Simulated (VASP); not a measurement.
A run of VASP 6.6.1 is set up as follows.

The input POSCAR:

```
Te
1.0
    3.1890901194      0.0000000000      0.0000000000
    0.0000000000      3.1890901194      0.0000000000
    0.0000000000      0.0000000000      3.1890901194
Te
1
Direct
    0.0000000000      0.0000000000      0.0000000000
```

INCAR.step1

```
SYSTEM = Te
  PREC = Accurate
  ENCUT = 520
  ISMEAR = -1
  SIGMA = 0.1
  LREAL = .False.
  LASPH = .True.
  NELM = 60
  NBANDS = 9
  GGA = PE
  ALGO = Normal
  EDIFF = 1E-4
  LWAVE = .True.
  LCHARG = .False.
```

INCAR.step2

```
SYSTEM = Te
  PREC = Accurate
  ENCUT = 520
  EDIFF = 1E-7
  ISMEAR = -1
  SIGMA = 0.1
  LREAL = .False.
  LASPH = .True.
  NELM = 60
  ALGO = Normal
  ISIF = 2
  LWAVE = .False.
  LCHARG = .True.
  METAGGA = R2SCAN
  LMIXTAU = .True.
  LELF = .True.
  LVHAR = .True.
  NBANDS = 9
  ISTART = 1
```

File KPOINTS:

```
regular mesh
0
Gamma
  11 11 11
  0 0 0
```

Potentials or basis: VASP PAW PBE potentials, release 64 (Te).

Run with:

```console
$ cat potpaw_PBE.64/Te/POTCAR > POTCAR
$ cp INCAR.step1 INCAR
$ mpirun -np 1 vasp_std > vasp.out
$ cp INCAR.step2 INCAR
$ mpirun -np 1 vasp_std > vasp.out
```

Task: Estimate the pressure.

Result: -0.1 GPa.

Task: Predict the band gap on the k mesh.

Result: Zero (bands 3 and 4 overlap by 5.80 eV).

Caveat: the PAW data sets were made with another functional, which shifts forces and pressure a little; spin-orbit coupling is left out, which moves the levels of the heavy elements.

Time and hardware: the r2SCAN single point behind this needed 39 s of wall time on one MPI rank of AMD EPYC 7R13 (Zen 3). The host was shared with other jobs, which can slow a run.
